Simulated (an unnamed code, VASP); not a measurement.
Two plane-wave programs on Sr3Sc4Ta

INCAR

```
PREC     = Accurate       # precision mode
ENCUT    = 600            # plane-wave cutoff, eV
EDIFF    = 1E-6           # SCF threshold, eV
ISMEAR   = 0              # smearing method
SIGMA    = 0.1            # smearing width, eV
LREAL    = F              # projectors in reciprocal space
LASPH    = T              # aspherical terms in the spheres
NELM     = 60             # most SCF steps
ALGO     = Fast           # electronic algorithm
ISIF     = 3              # what is computed and relaxed
LWAVE    = F              # write WAVECAR
LCHARG   = F              # write CHGCAR
GGA      = PE             # functional
IBRION   = 2              # ionic algorithm
NSW      = 90             # ionic steps
EDIFFG   = -0.04          # ionic threshold
```

File KPOINTS:

```
regular mesh
0
Gamma
  4 4 4
```

File POSCAR:

```
Sr3Sc4Ta
1.0
    6.0394476201      0.0000000000      0.0000000000
    0.0000000000      6.0394476201      0.0000000000
    0.0000000000      0.0000000000      6.0394476201
Sr Sc Ta
3 4 1
Direct
    0.5000000000      0.0000000000      0.0000000000
    0.0000000000      0.5000000000      0.0000000000
    0.0000000000      0.0000000000      0.5000000000
    0.2350000000      0.2350000000      0.2350000000
    0.2350000000      0.7650000000      0.7650000000
    0.7650000000      0.7650000000      0.2350000000
    0.7650000000      0.2350000000      0.7650000000
    0.0000000000      0.0000000000      0.0000000000
```

Input for the unnamed code:

```yaml
crystal:
  lattice:
    - [6.0394476201, 0.0, 0.0]
    - [0.0, 6.0394476201, 0.0]
    - [0.0, 0.0, 6.0394476201]
  atoms:
    - { symbol: Sr, position: [0.5, 0.0, 0.0] }
    - { symbol: Sr, position: [0.0, 0.5, 0.0] }
    - { symbol: Sr, position: [0.0, 0.0, 0.5] }
    - { symbol: Sc, position: [0.235, 0.235, 0.235] }
    - { symbol: Sc, position: [0.235, 0.765, 0.765] }
    - { symbol: Sc, position: [0.765, 0.765, 0.235] }
    - { symbol: Sc, position: [0.765, 0.235, 0.765] }
    - { symbol: Ta, position: [0.0, 0.0, 0.0] }
basis:
  ecutwfc: 420
kpoints:
  mp_grid: { grid: [4, 4, 4] }
hamiltonian:
  xc: pbe
scf:
  occupations: { method: gaussian, width: 0.1 }
  lower_state_search: "off"
output:
  forces: true
  stress: true
  eigenvalues: true
relax:
  adjacent_minimum: "off"
  f_tol: 0.04
  max_steps: 70
  cell: { stress_tol: 0.4 }
```

Alike in both runs: task relaxation of cell and atoms; functional PBE; k mesh 4 × 4 × 4; occupations gaussian, width 0.1 eV; no spin polarisation.

|  | VASP | unnamed code |
| --- | --- | --- |
| version | VASP 6.6.1 | unnamed code |
| potentials or method | VASP PAW PBE potentials, release 64 (Sr_sv, Sc_sv, Ta_pv), cutoff 600 eV | scalar-relativistic, plane waves, PAW |
| valence electrons in the cell | 85 | 87 |

|  | VASP | unnamed code | unnamed code less VASP |
| --- | --- | --- | --- |
| gap on the k mesh at the Fermi level, each at its own relaxed structure (eV) | none | none | - |
| relaxed volume (Å³/atom) | 33.16 | 33.09 | -0.074 |
| relaxed cell length with the largest relative difference (Å) | 6.426 | 6.421 | -0.0048 |

A gap of «none» marks a metal or a gap that the smearing closes. VASP's potentials hold 85 valence electrons a cell and the unnamed code's 87, so a difference there can come from the potentials and not from the codes.

Spin-orbit coupling is off throughout. Noted on VASP's run: the volume moved by over 15 %.

Cost of the runs:

- unnamed code: 151 s of wall time on 1 thread of an Arm Neoverse V1, started by `dft run input.yaml --threads 1 --pin off --max-ram 2560MiB --backend cpu --events-out ev --progress --plain --runs-dir out`.

Each time is that of a single run on a host shared with other jobs, which can slow it. The unnamed code's time covers its whole relaxation, of 9 steps. The unnamed code was a development build.
